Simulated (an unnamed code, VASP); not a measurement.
# Two plane-wave programs on KF

File INCAR:

```
SYSTEM = KF
  PREC = Accurate
  ENCUT = 520
  EDIFF = 1E-6
  ISMEAR = 0
  SIGMA = 0.05
  LREAL = .FALSE.
  LASPH = .TRUE.
  NELM = 100
  ALGO = Normal
  ISIF = 2
  LWAVE = .FALSE.
  LCHARG = .FALSE.
  GGA = PE
  NBANDS = 15
```

File KPOINTS:

```
regular mesh
0
G
  8 8 8
  0 0 0
```

Contents of POSCAR:

```
KF
1.0
    0.0000000000      2.7105354767      2.6088903963
    2.8528385892      0.0000000000      2.6088903963
    2.8528385892      2.7105354767      0.0000000000
K F
1 1
Direct
    0.0000000000      0.0000000000      0.0000000000
    0.5000000000      0.5000000000      0.5000000000
```

Input for the unnamed code:

```yaml
crystal:
  lattice:
    - [0.0, 2.7105354767, 2.6088903963]
    - [2.8528385892, 0.0, 2.6088903963]
    - [2.8528385892, 2.7105354767, 0.0]
  atoms:
    - { symbol: K, position: [0.0, 0.0, 0.0] }
    - { symbol: F, position: [0.5, 0.5, 0.5] }
basis:
  ecutwfc: 520.0
kpoints:
  mp_grid: { grid: [8, 8, 8] }
hamiltonian:
  xc: pbe
scf:
  occupations: { method: gaussian, width: 0.05 }
output:
  forces: true
  stress: true
  eigenvalues: true
```

Change from the starting cell: normal strain along x +0.0525, normal strain along z -0.0375.

Alike in both runs: task single point; functional PBE; k mesh 8 × 8 × 8; occupations gaussian, width 0.05 eV; no spin polarisation.

```csv
,VASP,unnamed code
version,VASP 6.6.1,unnamed code
potentials or method,"VASP PAW PBE potentials, release 64 (K_sv, F)","scalar-relativistic, plane waves, PAW"
plane-wave cutoff (eV),520,520
valence electrons in the cell,16,16
```

The unnamed code gave:

- gap on the k mesh at the Fermi level (eV): 5.82
- least direct gap on the mesh (eV): 5.82
- pressure (GPa): 0.1
- traceless stress, the component that is largest in VASP (GPa): 1.95

Task: Estimate VASP's values.

Result: gap on the k mesh at the Fermi level (eV): 5.80; least direct gap on the mesh (eV): 5.80; pressure (GPa): 0.1; traceless stress, the component that is largest in VASP (GPa): 2.03.

Cost of the runs:

|  | unnamed code | VASP |
| --- | --- | --- |
| wall time | 1.6 s | not given |
| run on | 1 thread | 1 core |
| processor | Intel Xeon 6975P-C (Granite Rapids) | Intel Xeon 6975P-C (Granite Rapids) |
| launch command | `dft run input.yaml --threads 1 --pin off --max-ram 2048MiB --backend cpu --events-out ev --progress --plain --runs-dir out` | `mpirun -np 1 vasp_std > vasp.out` |

Each time is that of a single run on a host shared with other jobs, which can slow it. A run may also have computed things that aren't shown. The unnamed code was a development build. These times show the scale of the cost.
